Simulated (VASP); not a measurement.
# SnO (P4/nmm) in VASP: notebook

SnO is run at these levels: BLYP+D3(BJ), BLYP+D4, PBEsol-based screened hybrid with 25 % exact exchange, r2SCAN-based global hybrid with 35 % exact exchange; tasks: relaxation of cell and atoms, single point.

All numbers are computed with VASP 6.6.1; they aren't measurements. Logs are shortened: lines on timing, memory, paths and dates and some standing lists are left out, and cuts for length are marked.

### Step 1. The cell of the first run

The structure is tetragonal, space group P4/nmm (No. 129). Conventional cell: a = 3.814 Å, b = 3.814 Å, c = 4.887 Å, α = 90.00°, β = 90.00°, γ = 90.00°. Within 2.9 Å of Sn (site symmetry 4mm) lie 4 O at 2.23 Å. O (site symmetry -4m2) has 4 Sn at 2.23 Å and 4 O at 2.70 Å within 2.9 Å.

### Step 2. Relaxation of cell and atoms, BLYP+D3(BJ)

The input, INCAR:

```
PREC = Accurate
ENCUT = 600
EDIFF = 1E-7
ISMEAR = -1
SIGMA = 0.05
LREAL = False
LASPH = True
NELM = 100
ALGO = Normal
ISIF = 3
LWAVE = False
LCHARG = False
GGA = B5
ALDAX = 1.0
AGGAX = 1.0
AGGAC = 1.0
ALDAC = 0.0
IVDW = 12
VDW_S6 = 1.0
VDW_S8 = 2.6996
VDW_A1 = 0.4298
VDW_A2 = 4.2359
IBRION = 2
NSW = 60
EDIFFG = -0.01
```

The input, KPOINTS:

```
regular mesh
0
Gamma
  7 7 6
```

The input, POSCAR:

```
SnO
1.0
    3.8136952200      0.0000000000      0.0000000000
    0.0000000000      3.8136952200      0.0000000000
    0.0000000000      0.0000000000      4.8869133000
Sn O
2 2
Direct
    0.5000000000      0.0000000000      0.7646261400
    0.0000000000      0.5000000000      0.2353738600
    0.0000000000      0.0000000000      0.0000000000
    0.5000000000      0.5000000000      0.0000000000
```

Potentials or basis: VASP PAW PBE potentials, release 64 (Sn_d, O).

On the command line:

```console
$ cat potpaw_PBE.64/Sn_d/POTCAR potpaw_PBE.64/O/POTCAR > POTCAR
$ mpirun -np 1 vasp_std > vasp.out
```

OUTCAR:

```text
PREC = Accurate
   ENCUT = 600
   EDIFF = 1E-7
   ISMEAR = -1
   LREAL = False
   LASPH = True
   NELM = 100
   ISIF = 3
   GGA = B5
   IVDW = 12
   IBRION = 2
   NSW = 60
   EDIFFG = -0.01
 IVDW          = 12

 ion  position               nearest neighbor table
   1  0.500  0.000  0.765-   3 2.23   4 2.23   4 2.23   3 2.23   2 3.54   2 3.54   2 3.54   2 3.54
                             2 3.74   2 3.74   2 3.74   2 3.74
   2  0.000  0.500  0.235-   3 2.23   4 2.23   3 2.23   4 2.23   1 3.54   1 3.54   1 3.54   1 3.54
                             1 3.74   1 3.74   1 3.74   1 3.74
   3  0.000  0.000  0.000-   1 2.23   2 2.23   2 2.23   1 2.23
   4  0.500  0.500  0.000-   1 2.23   2 2.23   1 2.23   2 2.23

  LATTYP: Found a simple tetragonal cell.
 ALAT       =     3.8136952200
 C/A-ratio  =     1.2814116016

  Lattice vectors:

 A1 = (   3.8136952200,   0.0000000000,   0.0000000000)
 A2 = (   0.0000000000,   3.8136952200,   0.0000000000)
 A3 = (   0.0000000000,   0.0000000000,   4.8869133000)

Analysis of symmetry for initial positions (statically):
=====================================================================
 Subroutine PRICEL returns:
 Original cell was already a primitive cell.

 Routine SETGRP: Setting up the symmetry group for a
 simple tetragonal supercell.

 Subroutine GETGRP returns: Found 16 space group operations
 (whereof  8 operations were pure point group operations)
 out of a pool of 16 trial point group operations.

The static configuration has the point symmetry D_2d.
 The point group associated with its full space group is D_4h.

Analysis of symmetry for dynamics (positions and initial velocities):
=====================================================================
 Subroutine PRICEL returns:
 Original cell was already a primitive cell.

 Routine SETGRP: Setting up the symmetry group for a
 simple tetragonal supercell.

 Subroutine GETGRP returns: Found 16 space group operations
 (whereof  8 operations were pure point group operations)
 out of a pool of 16 trial point group operations.

The dynamic configuration has the point symmetry D_2d.
 The point group associated with its full space group is D_4h.

 Subroutine INISYM returns: Found 16 space group operations
 (whereof  8 operations are pure point group operations),
 and found     1 'primitive' translations

----------------------------------------------------------------------------------------

                                     Primitive cell

  volume of cell :      71.0766

  direct lattice vectors                    reciprocal lattice vectors
     3.813695220  0.000000000  0.000000000     0.262212878  0.000000000  0.000000000
     0.000000000  3.813695220  0.000000000     0.000000000  0.262212878  0.000000000
     0.000000000  0.000000000  4.886913300     0.000000000  0.000000000  0.204628144

  length of vectors
     3.813695220  3.813695220  4.886913300     0.262212878  0.262212878  0.204628144

  position of ions in fractional coordinates (direct lattice)
     0.500000000  0.000000000  0.764626140
     0.000000000  0.500000000  0.235373860
     0.000000000  0.000000000  0.000000000
     0.500000000  0.500000000  0.000000000

  ion indices of the primitive-cell ions
   primitive index   ion index
                 1           1
                 2           2
                 3           3
                 4           4

----------------------------------------------------------------------------------------

 KPOINTS: regular mesh

Automatic generation of k-mesh.
 Grid dimensions read from file:
 generate k-points for:    7    7    6

 Generating k-lattice:

  Cartesian coordinates                     Fractional coordinates (reciprocal lattice)
     0.037458983  0.000000000  0.000000000     0.142857143  0.000000000  0.000000000
     0.000000000  0.037458983  0.000000000     0.000000000  0.142857143  0.000000000
     0.000000000  0.000000000  0.034104691     0.000000000  0.000000000  0.166666667

  Length of vectors
     0.037458983  0.037458983  0.034104691

  Shift w.r.t. Gamma in fractional coordinates (k-lattice)
     0.000000000  0.000000000  0.000000000

 Subroutine IBZKPT returns following result:
 ===========================================

 Found     40 irreducible k-points:

 Following reciprocal coordinates:
            Coordinates               Weight
  0.000000  0.000000  0.000000      1.000000
  0.142857  0.000000  0.000000      4.000000
  0.285714  0.000000  0.000000      4.000000
  0.428571  0.000000  0.000000      4.000000
  0.142857  0.142857  0.000000      4.000000
  0.285714  0.142857  0.000000      8.000000
[... 16 lines left out ...]
  0.285714  0.000000  0.333333      8.000000
  0.428571  0.000000  0.333333      8.000000
 [... further k-points ...]
   k-points           NKPTS =     40   k-points in BZ     NKDIM =     40   number of bands    NBANDS=     24
   number of dos      NEDOS =    301   number of ions     NIONS =      4
   total plane-waves  NPLWV =  36000
   dimension x,y,z NGX =    30 NGY =   30 NGZ =   40
   dimension x,y,z NGXF=    60 NGYF=   60 NGZF=   80
   ions per type =               2   2
   NGX,Y,Z   is equivalent  to a cutoff of  13.08, 13.08, 13.61 a.u.
   NGXF,Y,Z  is equivalent  to a cutoff of  26.16, 26.16, 27.21 a.u.
 SYSTEM =  unknown system
   PREC   = accura    normal or accurate (medium, high low for compatibility)
   ISTART =      0    job   : 0-new  1-cont  2-samecut
   ICHARG =      2    charge: 1-file 2-atom 10-const
   ISPIN  =      1    spin polarized calculation?
   LNONCOLLINEAR =      F non collinear calculations
   LSORBIT =      F    spin-orbit coupling
   LASPH  =      T    aspherical Exc in radial PAW
   ENCUT  =  600.0 eV  44.10 Ry    6.64 a.u.   7.62  7.62  9.76*2*pi/ulx,y,z
   NELM   =    100;   NELMIN=  2; NELMDL= -5     # of ELM steps
   EDIFF  = 0.1E-06   stopping-criterion for ELM
   LREAL  =      F    real-space projection
   EDIFFG = -.1E-01   stopping-criterion for IOM
   NSW    =     60    number of steps for IOM
   IBRION =      2    ionic relax: 0-MD 1-quasi-New 2-CG
   NFREE  =      1    steps in history (QN), initial steepest desc. (CG)
   ISIF   =      3    stress and relaxation
   ISYM   =      2    0-nonsym 1-usesym 2-fastsym
   POTIM  = 0.5000    time-step for ionic-motion
   TEBEG  =    0.0;   TEEND  =   0.0 temperature during run
   PSTRESS=    0.0 pullay stress
   NELECT =      40.0000    total number of electrons
   NUPDOWN=      -1.0000    fix difference up-down
   EMIN   =  10.00;   EMAX   =-10.00  energy-range for DOS
   EFERMI =   0.00;   METHOD = LEGACY
   ISMEAR =    -1;   SIGMA  =   0.05  broadening in eV -4-tet -1-fermi 0-gaus
   EFERMI_NEDOS =   21; number of points for ismear=-14 and -15
   IALGO  =     38    algorithm
   IMIX   =      4    mixing-type and parameters
     AMIX     =   0.40;   BMIX     =  1.00
     AMIX_MAG =   1.60;   BMIX_MAG =  1.00
  volume/ion in A,a.u.               =      17.77       119.91
  Fermi-wavevector in a.u.,A,eV,Ry     =   1.351614  2.554180 24.855939  1.826860
  Thomas-Fermi vector in A             =   2.479021
   LORBIT       =      0    0 simple, 1 ext, 2 COOP (PROOUT), +10 PAW based schemes
   GGA     = B5    functional components
   LHFCALC =     F    Hartree Fock is set to
   AEXX    =    0.0000 exact exchange contribution
   IVDW    =    12    specifies the selected vdW correction
   LEPSILON=     F    determine dielectric tensor
   LRPA    =     F    only Hartree local field effects (RPA)
 conjugate gradient relaxation of ions
 non-spin polarized calculation
  energy-cutoff  :      600.00
  volume of cell :       71.08
 maximum number of plane-waves:      2399
   NGX = 15   NGY = 15   NGZ = 19

--------------------------------------- Ionic step        1  -------------------------------------------

 number of electron      40.0000019 magnetization

 Free energy of the ion-electron system (eV)
  ---------------------------------------------------
  ext. energy  EPLUGINS =         0.00000000
  ---------------------------------------------------
  free energy    TOTEN  =       -20.93603525 eV

  energy without entropy =      -20.93598239  energy(sigma->0) =      -20.93600882

------------------------ aborting loop because EDIFF is reached ----------------------------------------

 Edisp (eV)   -2.10765

 E8    (eV) :    -1.5455

  FORCE on cell =-STRESS in cart. coord.  units (eV):
  Direction    XX          YY          ZZ          XY          YZ          ZX
  --------------------------------------------------------------------------------------
  -------------------------------------------------------------------------------------
  Total       1.90329     1.90329     1.16995     0.00000    -0.00000     0.00000
  in kB      42.90317    42.90317    26.37243     0.00000    -0.00000     0.00000
  external pressure =       37.39 kB  Pullay stress =        0.00 kB
[... 103 lines left out ...]
  FREE ENERGIE OF THE ION-ELECTRON SYSTEM (eV)
  ---------------------------------------------------
  free  energy   TOTEN  =       -23.0801776138 eV

  energy  without entropy=      -23.0801328043  energy(sigma->0) =      -23.08015521

[... ionic steps 4 to 8 ...]

--------------------------------------- Ionic step        9  -------------------------------------------

 number of electron      39.9999993 magnetization

------------------------ aborting loop because EDIFF is reached ----------------------------------------

 Edisp (eV)   -2.08432

 E8    (eV) :    -1.5293
[... 73 lines left out ...]
  energy  without entropy=      -23.0857486830  energy(sigma->0) =      -23.08578596

--------------------------------------- Ionic step       11  -------------------------------------------

 number of electron      39.9999993 magnetization

 Free energy of the ion-electron system (eV)
  ---------------------------------------------------
  ext. energy  EPLUGINS =         0.00000000
  ---------------------------------------------------
  free energy    TOTEN  =       -20.99805634 eV

  energy without entropy =      -20.99798561  energy(sigma->0) =      -20.99802097

 E-fermi :   7.2845     XC(G=0):  -9.5955

 val. band max:        7.0100232686   @ k =   0.0000   0.0000   0.0000
 cond. band min:       7.5642767916   @ k =   0.4286   0.4286   0.0000
 fundamental gap:      0.5542535230
 Fermi energy:         7.2845211747

 k-point     1 :       0.0000    0.0000    0.0000
  band No.  band energies     occupation
      1     -14.6584      2.00000
      2     -14.3125      2.00000
      3     -14.3125      2.00000
      4     -14.3030      2.00000
      5     -14.2763      2.00000
      6     -14.2671      2.00000
[... 637 lines left out ...]
     23      11.9032      0.00000
     24      12.9801      0.00000

 [... further k-points ...]

------------------------ aborting loop because EDIFF is reached ----------------------------------------

 Edisp (eV)   -2.08780

 E8    (eV) :    -1.5318

  FORCE on cell =-STRESS in cart. coord.  units (eV):
  Direction    XX          YY          ZZ          XY          YZ          ZX
  --------------------------------------------------------------------------------------
  -------------------------------------------------------------------------------------
  Total      -0.01188    -0.01188     0.00226     0.00000     0.00000     0.00000
  in kB      -0.26485    -0.26485     0.05036     0.00000     0.00000     0.00000
  external pressure =       -0.16 kB  Pullay stress =        0.00 kB
[... 19 lines left out ...]
  FREE ENERGIE OF THE ION-ELECTRON SYSTEM (eV)
  ---------------------------------------------------
  free  energy   TOTEN  =       -23.0858571164 eV

  energy  without entropy=      -23.0857863807  energy(sigma->0) =      -23.08582175

 reached required accuracy - stopping structural energy minimisation
```

Run time: 19 min. Hardware: 1 thread of Intel Xeon 8259CL, shared host; peak memory 0.25 GiB.

What came out:

```
Free energy                           : -23.0859 eV
Relaxed volume                        : 17.97 Å³/atom
Relaxed cell                          : a = 3.874 Å, b = 3.874 Å, c = 4.789 Å, α = 90.00°, β = 90.00°, γ = 90.00°
Space group after relaxing (to 0.1 Å) : P4/nmm (No. 129)
Energy gained by relaxing             : 10.5 meV/atom
Ionic steps                           : 11
Pressure after relaxing               : 0.0 GPa
Largest force after relaxing          : 0.004 eV/Å
Band gap on the k mesh                : 0.55 eV (least direct gap 2.21 eV)
Dispersion energy per atom            : -0.522 eV
```

Forces in eV/Å, atoms in the order of the input:
```
Sn   0.000  0.000  0.004
Sn   0.000  0.000 -0.004
O    0.000  0.000  0.000
O    0.000  0.000  0.000
```

Step by step:
```tsv
step	energy change (eV)	largest force (eV/Å)	pressure (GPa)	volume (Å³)
1	0.0000	0.6890	3.74	71.08
2	-0.0021	0.6531	-3.35	75.43
3	-0.0365	0.0233	-0.10	73.22
4	-0.0365	0.0098	-0.04	73.18
5	-0.0383	0.0289	-0.07	73.16
6	-0.0396	0.0963	-0.14	73.13
7	-0.0407	0.0506	-0.24	72.91
8	-0.0417	0.0504	-0.44	72.41
9	-0.0422	0.0149	-0.12	72.01
10	-0.0421	0.0062	0.08	71.78
11	-0.0422	0.0041	-0.02	71.89
```

Final structure:
```yaml
crystal:
  lattice:
    - [3.87437, 0.00000, 0.00000]
    - [0.00000, 3.87437, 0.00000]
    - [0.00000, 0.00000, 4.78934]
  atoms:
    - { symbol: Sn, position: [0.50000, 0.00000, 0.75710] }
    - { symbol: Sn, position: [0.00000, 0.50000, 0.24290] }
    - { symbol: O, position: [0.00000, 0.00000, 0.00000] }
    - { symbol: O, position: [0.50000, 0.50000, 0.00000] }
```

Levels at points of the mesh, in eV from the valence-band top:
```tsv
k point	band 18	band 19	band 20	band 21	band 22	band 23
(0.00, 0.00, 0.00)	-2.81	-2.81	0.00	2.27	4.61	4.61
(0.00, 0.00, 0.50)	-2.82	-2.82	-1.83	1.88	2.98	2.98
```

Caveat: semilocal functionals underestimate gaps, and a narrow one can read as zero; the PAW data sets were made with another functional, which shifts forces and pressure a little; spin-orbit coupling is left out, which moves the levels of the heavy elements. A k mesh can miss the band edges.

[end of part 1 of 3]
